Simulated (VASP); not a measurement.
# Si4Ge3 (P-43m) in VASP: single point with PBE

Aim: the single point of Si4Ge3 with PBE.

Program: VASP 6.6.1. These are calculated values, not measurements. Logs are shortened: lines on timing, memory, paths and dates and some standing lists are left out, and cuts for length are marked.

## Step 1: The cell of the first run

The structure is cubic, space group P-43m (No. 215). The conventional cell has a = 5.151 Å, b = 5.151 Å, c = 5.151 Å, α = 90.00°, β = 90.00°, γ = 90.00°. Si (site symmetry 3m) has 3 Ge at 2.48 Å and 3 Si at 2.70 Å within 3.3 Å. Within 3.3 Å of Ge (site symmetry -42m) lie 4 Si at 2.48 Å.

The cell was generated, and may not be a known phase.

## Step 2: Single point, PBE

The input, INCAR:

```
PREC = Accurate
ENCUT = 500
EDIFF = 1E-6
ISMEAR = 0
SIGMA = 0.2
LREAL = False
LASPH = True
NELM = 120
ALGO = Normal
ISIF = 2
LWAVE = False
LCHARG = False
GGA = PE
NBANDS = 38
GGA_COMPAT = False
```

The input, KPOINTS:

```
regular mesh
0
Gamma
  3 3 3
```

The input, POSCAR:

```
Si4Ge3
1.0
    5.1507718871      0.0000000000      0.0000000000
    0.0000000000      5.1507718871      0.0000000000
    0.0000000000      0.0000000000      5.1507718871
Si Ge
4 3
Direct
    0.6850468167      0.6850468167      0.6850468167
    0.3149531833      0.3149531833      0.6850468167
    0.3149531833      0.6850468167      0.3149531833
    0.6850468167      0.3149531833      0.3149531833
    0.0000000000      0.0000000000      0.5000000000
    0.5000000000      0.0000000000      0.0000000000
    0.0000000000      0.5000000000      0.0000000000
```

Potentials or basis: VASP PAW PBE potentials, release 64 (Si, Ge_d).

Launch:

```sh
> cat potpaw_PBE.64/Si/POTCAR potpaw_PBE.64/Ge_d/POTCAR > POTCAR
> mpirun -np 1 vasp_std > vasp.out
```

OUTCAR:

```text
PREC = Accurate
   ENCUT = 500
   EDIFF = 1E-6
   ISMEAR = 0
   LREAL = False
   LASPH = True
   NELM = 120
   ISIF = 2
   GGA = PE

 ion  position               nearest neighbor table
   1  0.685  0.685  0.685-   5 2.48   6 2.48   7 2.48   2 2.70   3 2.70   4 2.70
   2  0.315  0.315  0.685-   5 2.48   6 2.48   7 2.48   1 2.70   3 2.70   4 2.70
   3  0.315  0.685  0.315-   5 2.48   6 2.48   7 2.48   1 2.70   2 2.70   4 2.70
   4  0.685  0.315  0.315-   5 2.48   6 2.48   7 2.48   1 2.70   2 2.70   3 2.70
   5  0.000  0.000  0.500-   1 2.48   2 2.48   3 2.48   4 2.48
   6  0.500  0.000  0.000-   1 2.48   2 2.48   3 2.48   4 2.48
   7  0.000  0.500  0.000-   1 2.48   2 2.48   3 2.48   4 2.48

  LATTYP: Found a simple cubic cell.
 ALAT       =     5.1507718871

  Lattice vectors:

 A1 = (   5.1507718871,   0.0000000000,   0.0000000000)
 A2 = (   0.0000000000,   5.1507718871,   0.0000000000)
 A3 = (   0.0000000000,   0.0000000000,   5.1507718871)

Analysis of symmetry for initial positions (statically):
=====================================================================
 Subroutine PRICEL returns:
 Original cell was already a primitive cell.

 Routine SETGRP: Setting up the symmetry group for a
 simple cubic supercell.

 Subroutine GETGRP returns: Found 24 space group operations
 (whereof 24 operations were pure point group operations)
 out of a pool of 48 trial point group operations.

The static configuration has the point symmetry T_d .

Analysis of symmetry for dynamics (positions and initial velocities):
=====================================================================
 Subroutine PRICEL returns:
 Original cell was already a primitive cell.

 Routine SETGRP: Setting up the symmetry group for a
 simple cubic supercell.

 Subroutine GETGRP returns: Found 24 space group operations
 (whereof 24 operations were pure point group operations)
 out of a pool of 48 trial point group operations.

The dynamic configuration has the point symmetry T_d .

 Subroutine INISYM returns: Found 24 space group operations
 (whereof 24 operations are pure point group operations),
 and found     1 'primitive' translations

----------------------------------------------------------------------------------------

                                     Primitive cell

  volume of cell :     136.6523

  direct lattice vectors                    reciprocal lattice vectors
     5.150771887  0.000000000  0.000000000     0.194145659  0.000000000  0.000000000
     0.000000000  5.150771887  0.000000000     0.000000000  0.194145659  0.000000000
     0.000000000  0.000000000  5.150771887     0.000000000  0.000000000  0.194145659

  length of vectors
     5.150771887  5.150771887  5.150771887     0.194145659  0.194145659  0.194145659

  position of ions in fractional coordinates (direct lattice)
     0.685046817  0.685046817  0.685046817
     0.314953183  0.314953183  0.685046817
     0.314953183  0.685046817  0.314953183
     0.685046817  0.314953183  0.314953183
     0.000000000  0.000000000  0.500000000
     0.500000000  0.000000000  0.000000000
     0.000000000  0.500000000  0.000000000

  ion indices of the primitive-cell ions
   primitive index   ion index
                 1           1
                 2           2
                 3           3
                 4           4
                 5           5
                 6           6
                 7           7

----------------------------------------------------------------------------------------

 KPOINTS: regular mesh

Automatic generation of k-mesh.
 Grid dimensions read from file:
 generate k-points for:    3    3    3

 Generating k-lattice:

  Cartesian coordinates                     Fractional coordinates (reciprocal lattice)
     0.064715220  0.000000000  0.000000000     0.333333333  0.000000000  0.000000000
     0.000000000  0.064715220  0.000000000     0.000000000  0.333333333  0.000000000
     0.000000000  0.000000000  0.064715220     0.000000000  0.000000000  0.333333333

  Length of vectors
     0.064715220  0.064715220  0.064715220

  Shift w.r.t. Gamma in fractional coordinates (k-lattice)
     0.000000000  0.000000000  0.000000000

 Subroutine IBZKPT returns following result:
 ===========================================

 Found      4 irreducible k-points:

 Following reciprocal coordinates:
            Coordinates               Weight
  0.000000  0.000000  0.000000      1.000000
  0.333333  0.000000  0.000000      6.000000
  0.333333  0.333333  0.000000     12.000000
  0.333333  0.333333  0.333333      8.000000
   k-points           NKPTS =      4   k-points in BZ     NKDIM =      4   number of bands    NBANDS=     38
   number of dos      NEDOS =    301   number of ions     NIONS =      7
   total plane-waves  NPLWV =  64000
   dimension x,y,z NGX =    40 NGY =   40 NGZ =   40
   dimension x,y,z NGXF=    80 NGYF=   80 NGZF=   80
   ions per type =               4   3
   NGX,Y,Z   is equivalent  to a cutoff of  12.91, 12.91, 12.91 a.u.
   NGXF,Y,Z  is equivalent  to a cutoff of  25.82, 25.82, 25.82 a.u.
 SYSTEM =  unknown system
   PREC   = accura    normal or accurate (medium, high low for compatibility)
   ISTART =      0    job   : 0-new  1-cont  2-samecut
   ICHARG =      2    charge: 1-file 2-atom 10-const
   ISPIN  =      1    spin polarized calculation?
   LNONCOLLINEAR =      F non collinear calculations
   LSORBIT =      F    spin-orbit coupling
   LASPH  =      T    aspherical Exc in radial PAW
   ENCUT  =  500.0 eV  36.75 Ry    6.06 a.u.   9.39  9.39  9.39*2*pi/ulx,y,z
   NELM   =    120;   NELMIN=  2; NELMDL= -5     # of ELM steps
   EDIFF  = 0.1E-05   stopping-criterion for ELM
   LREAL  =      F    real-space projection
   EDIFFG = 0.1E-04   stopping-criterion for IOM
   NSW    =      0    number of steps for IOM
   IBRION =     -1    ionic relax: 0-MD 1-quasi-New 2-CG
   NFREE  =      0    steps in history (QN), initial steepest desc. (CG)
   ISIF   =      2    stress and relaxation
   ISYM   =      2    0-nonsym 1-usesym 2-fastsym
   POTIM  = 0.5000    time-step for ionic-motion
   TEBEG  =    0.0;   TEEND  =   0.0 temperature during run
   PSTRESS=    0.0 pullay stress
   NELECT =      58.0000    total number of electrons
   NUPDOWN=      -1.0000    fix difference up-down
   EMIN   =  10.00;   EMAX   =-10.00  energy-range for DOS
   EFERMI =   0.00;   METHOD = LEGACY
   ISMEAR =     0;   SIGMA  =   0.20  broadening in eV -4-tet -1-fermi 0-gaus
   EFERMI_NEDOS =   21; number of points for ismear=-14 and -15
   IALGO  =     38    algorithm
   IMIX   =      4    mixing-type and parameters
     AMIX     =   0.40;   BMIX     =  1.00
     AMIX_MAG =   1.60;   BMIX_MAG =  1.00
  volume/ion in A,a.u.               =      19.52       131.74
  Fermi-wavevector in a.u.,A,eV,Ry     =   1.230302  2.324934 20.594374  1.513644
  Thomas-Fermi vector in A             =   2.365156
   LORBIT       =      0    0 simple, 1 ext, 2 COOP (PROOUT), +10 PAW based schemes
   GGA     = PE    functional components
   LHFCALC =     F    Hartree Fock is set to
   AEXX    =    0.0000 exact exchange contribution
   IVDW    =     0    specifies the selected vdW correction
   LEPSILON=     F    determine dielectric tensor
   LRPA    =     F    only Hartree local field effects (RPA)
 non-spin polarized calculation
 Gauss-broadening in eV      SIGMA  =   0.20
  energy-cutoff  :      500.00
  volume of cell :      136.65
 maximum number of plane-waves:      3499
 NGX is ok and might be reduce to    40

 number of electron      58.0000012 magnetization

 Free energy of the ion-electron system (eV)
  ---------------------------------------------------
  ext. energy  EPLUGINS =         0.00000000
  ---------------------------------------------------
  free energy    TOTEN  =       -32.62947431 eV

  energy without entropy =      -32.52531135  energy(sigma->0) =      -32.57739283

 E-fermi :   5.9012     XC(G=0): -10.2372

 val. band max:        5.8793901061   @ k =   0.0000   0.0000   0.0000
 cond. band min:       5.9496724114   @ k =   0.3333   0.3333   0.3333
 fundamental gap:      0.0702823053
 Fermi energy:         5.9011575838

 k-point     1 :       0.0000    0.0000    0.0000
  band No.  band energies     occupation
      1     -18.2579      2.00000
      2     -18.2543      2.00000
      3     -18.2543      2.00000
      4     -18.2543      2.00000
      5     -18.2455      2.00000
      6     -18.2455      2.00000
      7     -18.2284      2.00000
      8     -18.2284      2.00000
      9     -18.2284      2.00000
     10     -18.2149      2.00000
     11     -18.2149      2.00000
     12     -18.2149      2.00000
     13     -18.1884      2.00000
     14     -18.1884      2.00000
     15     -18.1743      2.00000
     16      -6.4139      2.00000
     17      -2.0099      2.00000
     18      -2.0099      2.00000
     19      -1.1491      2.00000
     20      -1.0892      2.00000
     21      -1.0892      2.00000
     22      -1.0892      2.00000
     23       3.9513      2.00000
     24       3.9513      2.00000
     25       3.9513      2.00000
     26       4.5944      2.00000
     27       4.5944      2.00000
     28       4.5944      2.00000
     29       5.8794      1.12233
     30       5.8794      1.12233
     31       7.1551      0.00000
     32       7.1551      0.00000
     33       7.1551      0.00000
     34       8.5881      0.00000
     35       8.7970      0.00000
     36       8.7970      0.00000
     37       8.7970      0.00000
     38      10.4403      0.00000

 k-point     2 :       0.3333    0.0000    0.0000
  band No.  band energies     occupation
      1     -18.2552      2.00000
      2     -18.2540      2.00000
      3     -18.2482      2.00000
      4     -18.2482      2.00000
      5     -18.2480      2.00000
      6     -18.2454      2.00000
      7     -18.2348      2.00000
      8     -18.2348      2.00000
      9     -18.2285      2.00000
     10     -18.2153      2.00000
     11     -18.2150      2.00000
     12     -18.2150      2.00000
     13     -18.1882      2.00000
     14     -18.1854      2.00000
     15     -18.1772      2.00000
     16      -5.8488      2.00000
     17      -4.1403      2.00000
     18      -1.8023      2.00000
     19      -1.3393      2.00000
     20      -0.8324      2.00000
     21      -0.8324      2.00000
     22       2.0310      2.00000
     23       2.3255      2.00000
     24       2.7523      2.00000
     25       2.7523      2.00000
     26       3.5203      2.00000
     27       4.9524      2.00000
     28       4.9524      2.00000
     29       5.5980      1.96793
     30       6.8517      0.00000
     31       6.8517      0.00000
     32       7.0560      0.00000
     33       7.5746      0.00000
     34       8.9360      0.00000
     35       9.4805      0.00000
     36       9.9578      0.00000
     37       9.9578      0.00000
     38      11.2323      0.00000

 k-point     3 :       0.3333    0.3333    0.0000
  band No.  band energies     occupation
      1     -18.2531      2.00000
      2     -18.2491      2.00000
      3     -18.2487      2.00000
      4     -18.2474      2.00000
      5     -18.2468      2.00000
      6     -18.2446      2.00000
      7     -18.2379      2.00000
      8     -18.2358      2.00000
      9     -18.2335      2.00000
     10     -18.2184      2.00000
     11     -18.2152      2.00000
     12     -18.2123      2.00000
     13     -18.1860      2.00000
     14     -18.1843      2.00000
     15     -18.1793      2.00000
     16      -5.2948      2.00000
     17      -3.7550      2.00000
     18      -3.5510      2.00000
     19      -2.4297      2.00000
     20      -0.1689      2.00000
     21       0.9417      2.00000
     22       1.2426      2.00000
     23       2.0569      2.00000
     24       2.5619      2.00000
     25       3.0279      2.00000
     26       4.0497      2.00000
     27       4.3828      2.00000
     28       4.4624      2.00000
     29       5.4418      1.99884
     30       5.7582      1.68807
     31       7.7682      0.00000
     32       7.8267      0.00000
     33       9.4272      0.00000
     34       9.8994      0.00000
     35      10.1382      0.00000
     36      10.6959      0.00000
     37      11.1789      0.00000
     38      11.5584      0.00000

 k-point     4 :       0.3333    0.3333    0.3333
  band No.  band energies     occupation
      1     -18.2525      2.00000
      2     -18.2494      2.00000
      3     -18.2494      2.00000
      4     -18.2459      2.00000
      5     -18.2440      2.00000
      6     -18.2440      2.00000
      7     -18.2384      2.00000
      8     -18.2384      2.00000
      9     -18.2364      2.00000
     10     -18.2218      2.00000
     11     -18.2124      2.00000
     12     -18.2124      2.00000
     13     -18.1837      2.00000
     14     -18.1837      2.00000
     15     -18.1802      2.00000
     16      -4.7669      2.00000
     17      -3.3983      2.00000
     18      -3.3983      2.00000
     19      -3.2289      2.00000
     20      -0.7065      2.00000
     21      -0.7065      2.00000
     22       0.2313      2.00000
     23       1.7786      2.00000
     24       3.9920      2.00000
     25       3.9920      2.00000
     26       4.6298      2.00000
     27       5.2862      1.99999
     28       5.9497      0.73156
     29       5.9497      0.73156
     30       7.2200      0.00000
     31       7.2200      0.00000
     32       8.1859      0.00000
     33       8.3274      0.00000
     34       8.3274      0.00000
     35      10.1208      0.00000
     36      10.9908      0.00000
     37      10.9908      0.00000
     38      11.5063      0.00000

------------------------ aborting loop because EDIFF is reached ----------------------------------------

  FORCE on cell =-STRESS in cart. coord.  units (eV):
  Direction    XX          YY          ZZ          XY          YZ          ZX
  --------------------------------------------------------------------------------------
  -------------------------------------------------------------------------------------
  Total       -0.0716603     -0.0716603     -0.0716603      0.0000000      0.0000000     -0.0000000
  in kB       -0.8401797     -0.8401797     -0.8401797      0.0000000      0.0000000     -0.0000000
  external PRESSURE =      -0.8401797 kB  Pullay stress =       0.0000000 kB

 VOLUME and BASIS-vectors are now :
 -----------------------------------------------------------------------------
  energy-cutoff  :      500.00
  volume of cell :      136.65
      direct lattice vectors                 reciprocal lattice vectors
     5.150771887  0.000000000  0.000000000     0.194145659  0.000000000  0.000000000
     0.000000000  5.150771887  0.000000000     0.000000000  0.194145659  0.000000000
     0.000000000  0.000000000  5.150771887     0.000000000  0.000000000  0.194145659

 POSITION                                       TOTAL-FORCE (eV/Angst)
 -----------------------------------------------------------------------------------
      3.52852      3.52852      3.52852         0.002122      0.002122      0.002122
      1.62225      1.62225      3.52852        -0.002122     -0.002122      0.002122
      1.62225      3.52852      1.62225        -0.002122      0.002122     -0.002122
      3.52852      1.62225      1.62225         0.002122     -0.002122     -0.002122
      0.00000      0.00000      2.57539        -0.000000     -0.000000     -0.000000
      2.57539      0.00000      0.00000        -0.000000     -0.000000     -0.000000
      0.00000      2.57539      0.00000        -0.000000      0.000000     -0.000000
 -----------------------------------------------------------------------------------
    total drift:                                0.000000      0.000000      0.000000

  FREE ENERGIE OF THE ION-ELECTRON SYSTEM (eV)
  ---------------------------------------------------
  free  energy   TOTEN  =       -32.6294743132 eV

  energy  without entropy=      -32.5253113527  energy(sigma->0) =      -32.57739283
```

It took 28 s on 1 thread of Intel Xeon 8481C, shared host; peak memory 0.23 GiB.

What came out:

```yaml
Free_energy: -32.6295 eV
Pressure: -0.1 GPa
Largest_force: 0.004 eV/Å
Band_gap_on_the_k_mesh: zero (bands 29 and 30 overlap by 0.19 eV)
```

Forces on the atoms (eV/Å):
```
Si   0.002  0.002  0.002
Si  -0.002 -0.002  0.002
Si  -0.002  0.002 -0.002
Si   0.002 -0.002 -0.002
Ge   0.000  0.000  0.000
Ge   0.000  0.000  0.000
Ge   0.000  0.000  0.000
```

Caveat: the k points lie up to 0.41 Å⁻¹ apart; semilocal functionals underestimate gaps, and a narrow one can read as zero.

The gap in the log of VASP goes by the Fermi energy; the results here count the filled bands.